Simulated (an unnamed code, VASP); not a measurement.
# Two plane-wave programs on Pt

```
Pt
1.0
     4.96535    0.00000    0.00000
     0.00000    4.96535    0.00000
     0.00000    0.00000    4.96535
Pt
8
Direct
  0.00000 0.00000 0.00000
  0.50000 0.50000 0.50000
  0.25000 0.00000 0.50000
  0.75000 0.00000 0.50000
  0.50000 0.25000 0.00000
  0.50000 0.75000 0.00000
  0.00000 0.50000 0.25000
  0.00000 0.50000 0.75000
```

Alike in both runs: functional LDA; k mesh 5 × 5 × 5; occupations fermi-dirac, width 0.1 eV; no spin polarisation.

The unnamed code relaxed the structure, and its values are those at the end. VASP's run is a single point on that final structure, the one shown.

|  | VASP | unnamed code |
| --- | --- | --- |
| version | VASP 6.6.1 | unnamed code |
| potentials or method | VASP PAW LDA potentials, release 64 (Pt), cutoff 520 eV | plane waves (420 eV) with PAW, scalar-relativistic |
| valence electrons in the cell | 80 | 144 |

The unnamed code gave:

- pressure (GPa): 0.0

Task: What did VASP give for the same quantities?

Result: Pressure (GPa): 0.6.

LDA's correlation is that of Perdew and Zunger in VASP and of Perdew and Wang (1992) in the unnamed code. VASP's potentials hold 80 valence electrons a cell and the unnamed code's 144, so a difference there can come from the potentials and not from the codes.

Spin-orbit coupling is off throughout.

Time and hardware:

|  | unnamed code | VASP |
| --- | --- | --- |
| wall time | 7.6 s | not given |
| run on | 4 threads | 1 core |
| processor | Arm Neoverse V1 | AMD EPYC 9R14 (Zen 4) |
| launch command | `dft run input.yaml --threads 4 --pin off --max-ram 8192MiB --backend cpu --events-out ev --progress --plain --runs-dir out` | `mpirun -np 1 vasp_std > vasp.out` |

Each run was timed once on a shared host, so it is rough. The unnamed code's time covers its whole relaxation, of 5 steps. The unnamed code was a development build. These times show the scale of the cost.
